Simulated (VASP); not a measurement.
# Cd2Se3 in VASP: further runs

The runs below take Cd2Se3 through relaxation of cell and atoms, single point, with PBE.

Everything below comes from runs of VASP 6.6.1. Logs are shortened: lines on timing, memory, paths and dates and some standing lists are left out, and cuts for length are marked.

## 1. The cell of the first run

It takes space group Pm-3m (No. 221, cubic). The conventional cell has a = 5.106 Å, b = 5.106 Å, c = 5.106 Å, α = 90.00°, β = 90.00°, γ = 90.00°. Within 3.4 Å of Cd (site symmetry m-3m) lie 6 Se at 2.55 Å. Within 4.7 Å of Cd (site symmetry m-3m) lie 12 Se at 3.61 Å and 8 Cd at 4.42 Å. Se (site symmetry 4/mmm) has 2 Cd at 2.55 Å within 3.4 Å.

The cell was generated, and may not be a known phase.

## 2. Relaxation of cell and atoms, PBE

File INCAR:

```
PREC = Accurate
ENCUT = 500
EDIFF = 1E-7
ISMEAR = 0
SIGMA = 0.2
LREAL = F
LASPH = T
NELM = 120
ALGO = Normal
ISIF = 3
LWAVE = F
LCHARG = F
GGA = PE
IBRION = 2
NSW = 36
EDIFFG = -0.08
GGA_COMPAT = F
NELMIN = 4
```

File KPOINTS:

```
regular mesh
0
Gamma
  3 3 3
```

File POSCAR:

```
Cd2Se3
1.0
    5.1057254900      0.0000000000      0.0000000000
    0.0000000000      5.1057254900      0.0000000000
    0.0000000000      0.0000000000      5.1057254900
Cd Se
2 3
Direct
    0.0000000000      0.0000000000      0.0000000000
    0.5000000000      0.5000000000      0.5000000000
    0.5000000000      0.0000000000      0.0000000000
    0.0000000000      0.5000000000      0.0000000000
    0.0000000000      0.0000000000      0.5000000000
```

Potentials or basis: VASP PAW PBE potentials, release 64 (Cd, Se).

Command:

```
> cat potpaw_PBE.64/Cd/POTCAR potpaw_PBE.64/Se/POTCAR > POTCAR
> mpirun -np 1 vasp_std > vasp.out
```

OUTCAR:

```text
PREC = Accurate
   ENCUT = 500
   EDIFF = 1E-7
   ISMEAR = 0
   LREAL = F
   LASPH = T
   NELM = 120
   ISIF = 3
   GGA = PE
   IBRION = 2
   NSW = 36
   EDIFFG = -0.08
   NELMIN = 4

 ion  position               nearest neighbor table
   1  0.000  0.000  0.000-   3 2.55   4 2.55   5 2.55   5 2.55   4 2.55   3 2.55
   2  0.500  0.500  0.500-
   3  0.500  0.000  0.000-   1 2.55   1 2.55
   4  0.000  0.500  0.000-   1 2.55   1 2.55
   5  0.000  0.000  0.500-   1 2.55   1 2.55

  LATTYP: Found a simple cubic cell.
 ALAT       =     5.1057254900

  Lattice vectors:

 A1 = (   5.1057254900,   0.0000000000,   0.0000000000)
 A2 = (   0.0000000000,   5.1057254900,   0.0000000000)
 A3 = (   0.0000000000,   0.0000000000,   5.1057254900)

Analysis of symmetry for initial positions (statically):
=====================================================================
 Subroutine PRICEL returns:
 Original cell was already a primitive cell.

 Routine SETGRP: Setting up the symmetry group for a
 simple cubic supercell.

 Subroutine GETGRP returns: Found 48 space group operations
 (whereof 48 operations were pure point group operations)
 out of a pool of 48 trial point group operations.

The static configuration has the point symmetry O_h .

Analysis of symmetry for dynamics (positions and initial velocities):
=====================================================================
 Subroutine PRICEL returns:
 Original cell was already a primitive cell.

 Routine SETGRP: Setting up the symmetry group for a
 simple cubic supercell.

 Subroutine GETGRP returns: Found 48 space group operations
 (whereof 48 operations were pure point group operations)
 out of a pool of 48 trial point group operations.

The dynamic configuration has the point symmetry O_h .

 Subroutine INISYM returns: Found 48 space group operations
 (whereof 48 operations are pure point group operations),
 and found     1 'primitive' translations

----------------------------------------------------------------------------------------

                                     Primitive cell

  volume of cell :     133.0983

  direct lattice vectors                    reciprocal lattice vectors
     5.105725490  0.000000000  0.000000000     0.195858552  0.000000000  0.000000000
     0.000000000  5.105725490  0.000000000     0.000000000  0.195858552  0.000000000
     0.000000000  0.000000000  5.105725490     0.000000000  0.000000000  0.195858552

  length of vectors
     5.105725490  5.105725490  5.105725490     0.195858552  0.195858552  0.195858552

  position of ions in fractional coordinates (direct lattice)
     0.000000000  0.000000000  0.000000000
     0.500000000  0.500000000  0.500000000
     0.500000000  0.000000000  0.000000000
     0.000000000  0.500000000  0.000000000
     0.000000000  0.000000000  0.500000000

  ion indices of the primitive-cell ions
   primitive index   ion index
                 1           1
                 2           2
                 3           3
                 4           4
                 5           5

----------------------------------------------------------------------------------------

 KPOINTS: regular mesh

Automatic generation of k-mesh.
 Grid dimensions read from file:
 generate k-points for:    3    3    3

 Generating k-lattice:

[... 42 lines left out ...]
   EDIFFG = -.8E-01   stopping-criterion for IOM
   NSW    =     36    number of steps for IOM
   IBRION =      2    ionic relax: 0-MD 1-quasi-New 2-CG
   NFREE  =      1    steps in history (QN), initial steepest desc. (CG)
   ISIF   =      3    stress and relaxation
   ISYM   =      2    0-nonsym 1-usesym 2-fastsym
   POTIM  = 0.5000    time-step for ionic-motion
   TEBEG  =    0.0;   TEEND  =   0.0 temperature during run
   PSTRESS=    0.0 pullay stress
   NELECT =      42.0000    total number of electrons
   NUPDOWN=      -1.0000    fix difference up-down
   EMIN   =  10.00;   EMAX   =-10.00  energy-range for DOS
   EFERMI =   0.00;   METHOD = LEGACY
   ISMEAR =     0;   SIGMA  =   0.20  broadening in eV -4-tet -1-fermi 0-gaus
   EFERMI_NEDOS =   21; number of points for ismear=-14 and -15
   IALGO  =     38    algorithm
   IMIX   =      4    mixing-type and parameters
     AMIX     =   0.40;   BMIX     =  1.00
     AMIX_MAG =   1.60;   BMIX_MAG =  1.00
  volume/ion in A,a.u.               =      26.62       179.64
  Fermi-wavevector in a.u.,A,eV,Ry     =   1.114552  2.106199 16.901523  1.242227
  Thomas-Fermi vector in A             =   2.251148
   LORBIT       =      0    0 simple, 1 ext, 2 COOP (PROOUT), +10 PAW based schemes
   GGA     = PE    functional components
   LHFCALC =     F    Hartree Fock is set to
   AEXX    =    0.0000 exact exchange contribution
   IVDW    =     0    specifies the selected vdW correction
   LEPSILON=     F    determine dielectric tensor
   LRPA    =     F    only Hartree local field effects (RPA)
 conjugate gradient relaxation of ions
 non-spin polarized calculation
 Gauss-broadening in eV      SIGMA  =   0.20
  energy-cutoff  :      500.00
  volume of cell :      133.10
 maximum number of plane-waves:      3407
 NGX is ok and might be reduce to    40

--------------------------------------- Ionic step        1  -------------------------------------------

 number of electron      41.9999977 magnetization

 Free energy of the ion-electron system (eV)
  ---------------------------------------------------
  ext. energy  EPLUGINS =         0.00000000
  ---------------------------------------------------
  free energy    TOTEN  =        -9.71456312 eV

  energy without entropy =       -9.65392937  energy(sigma->0) =       -9.68424625

------------------------ aborting loop because EDIFF is reached ----------------------------------------

  FORCE on cell =-STRESS in cart. coord.  units (eV):
  Direction    XX          YY          ZZ          XY          YZ          ZX
  --------------------------------------------------------------------------------------
  -------------------------------------------------------------------------------------
  Total        3.2560856      3.2560856      3.2560856      0.0000000      0.0000000     -0.0000000
  in kB       39.1953014     39.1953014     39.1953014      0.0000000      0.0000000     -0.0000000
  external PRESSURE =      39.1953014 kB  Pullay stress =       0.0000000 kB

 VOLUME and BASIS-vectors are now :
 -----------------------------------------------------------------------------
  energy-cutoff  :      500.00
  volume of cell :      133.10
      direct lattice vectors                 reciprocal lattice vectors
     5.105725490  0.000000000  0.000000000     0.195858552  0.000000000  0.000000000
     0.000000000  5.105725490  0.000000000     0.000000000  0.195858552  0.000000000
     0.000000000  0.000000000  5.105725490     0.000000000  0.000000000  0.195858552

 POSITION                                       TOTAL-FORCE (eV/Angst)
 -----------------------------------------------------------------------------------
      0.00000      0.00000      0.00000         0.000000      0.000000      0.000000
      2.55286      2.55286      2.55286         0.000000      0.000000      0.000000
      2.55286      0.00000      0.00000         0.000000      0.000000      0.000000
      0.00000      2.55286      0.00000         0.000000      0.000000      0.000000
      0.00000      0.00000      2.55286         0.000000      0.000000      0.000000
 -----------------------------------------------------------------------------------
    total drift:                               -0.000000      0.000000     -0.000000

  FREE ENERGIE OF THE ION-ELECTRON SYSTEM (eV)
  ---------------------------------------------------
  free  energy   TOTEN  =        -9.7145631188 eV

  energy  without entropy=       -9.6539293743  energy(sigma->0) =       -9.68424625

--------------------------------------- Ionic step        2  -------------------------------------------

 number of electron      42.0000019 magnetization

 Free energy of the ion-electron system (eV)
  ---------------------------------------------------
  ext. energy  EPLUGINS =         0.00000000
  ---------------------------------------------------
  free energy    TOTEN  =        -9.84679846 eV

  energy without entropy =       -9.76914793  energy(sigma->0) =       -9.80797320

 E-fermi :   0.9947     XC(G=0):  -8.9599

 val. band max:        0.8390537233   @ k =   0.3333   0.3333   0.3333
 cond. band min:       1.1419468722   @ k =   0.3333   0.3333   0.3333
 fundamental gap:      0.3028931489
 Fermi energy:         0.9946958656

 k-point     1 :       0.0000    0.0000    0.0000
  band No.  band energies     occupation
      1     -11.9379      2.00000
      2     -10.9983      2.00000
      3     -10.9983      2.00000
      4      -7.2151      2.00000
      5      -7.2151      2.00000
      6      -7.2151      2.00000
[... 101 lines left out ...]
     24       5.1624      0.00000
     25       5.3609      0.00000

------------------------ aborting loop because EDIFF is reached ----------------------------------------

  FORCE on cell =-STRESS in cart. coord.  units (eV):
  Direction    XX          YY          ZZ          XY          YZ          ZX
  --------------------------------------------------------------------------------------
  -------------------------------------------------------------------------------------
  Total       -0.2535187     -0.2535187     -0.2535187      0.0000000     -0.0000000      0.0000000
  in kB       -2.7812884     -2.7812884     -2.7812884      0.0000000     -0.0000000      0.0000000
  external PRESSURE =      -2.7812884 kB  Pullay stress =       0.0000000 kB

 VOLUME and BASIS-vectors are now :
 -----------------------------------------------------------------------------
  energy-cutoff  :      500.00
  volume of cell :      146.04
      direct lattice vectors                 reciprocal lattice vectors
     5.266129219  0.000000000 -0.000000000     0.189892796 -0.000000000  0.000000000
     0.000000000  5.266129219  0.000000000    -0.000000000  0.189892796 -0.000000000
    -0.000000000  0.000000000  5.266129219     0.000000000 -0.000000000  0.189892796

 POSITION                                       TOTAL-FORCE (eV/Angst)
 -----------------------------------------------------------------------------------
      0.00000      0.00000      0.00000        -0.000000      0.000000      0.000000
      2.63306      2.63306      2.63306         0.000000     -0.000000      0.000000
      2.63306      0.00000     -0.00000        -0.000000      0.000000      0.000000
      0.00000      2.63306      0.00000        -0.000000      0.000000      0.000000
     -0.00000      0.00000      2.63306        -0.000000      0.000000      0.000000
 -----------------------------------------------------------------------------------
    total drift:                               -0.000000      0.000000     -0.000000

  FREE ENERGIE OF THE ION-ELECTRON SYSTEM (eV)
  ---------------------------------------------------
  free  energy   TOTEN  =        -9.8467984628 eV

  energy  without entropy=       -9.7691479282  energy(sigma->0) =       -9.80797320

 reached required accuracy - stopping structural energy minimisation
```

Run time: 36 s. Hardware: 1 thread of Intel Xeon 8481C, shared host; peak memory 0.24 GiB.

Results:

* Free energy: -9.8468 eV
* Relaxed volume: 29.21 Å³/atom
* Relaxed cell: a = 5.266 Å, b = 5.266 Å, c = 5.266 Å, α = 90.00°, β = 90.00°, γ = 90.00°
* Space group after relaxing (to 0.1 Å): Pm-3m (No. 221)
* Energy gained by relaxing: 26.4 meV/atom
* Ionic steps: 2
* Pressure after relaxing: -0.3 GPa
* Band gap on the k mesh: zero (bands 21 and 22 overlap by 0.53 eV)

The path:
```
step  energy change (eV)  largest force (eV/Å)  pressure (GPa)  volume (Å³)
   1              0.0000                0.0000            3.92       133.10
   2             -0.1322                0.0000           -0.28       146.04
```

Final structure:
```xyz
5
Lattice="5.2661 0.0000 0.0000 0.0000 5.2661 0.0000 0.0000 0.0000 5.2661" Properties=species:S:1:pos:R:3 pbc="T T T"
Cd    0.0000    0.0000    0.0000
Cd    2.6331    2.6331    2.6331
Se    2.6331    0.0000    0.0000
Se    0.0000    2.6331    0.0000
Se    0.0000    0.0000    2.6331
```

Caveat: the k points lie up to 0.40 Å⁻¹ apart in the final cell, too coarse for converged energies and pressures of a metal; semilocal functionals underestimate gaps, and a narrow one can read as zero.

[end of part 1 of 2]

The gap in the log of VASP goes by the Fermi energy; the results here count the filled bands.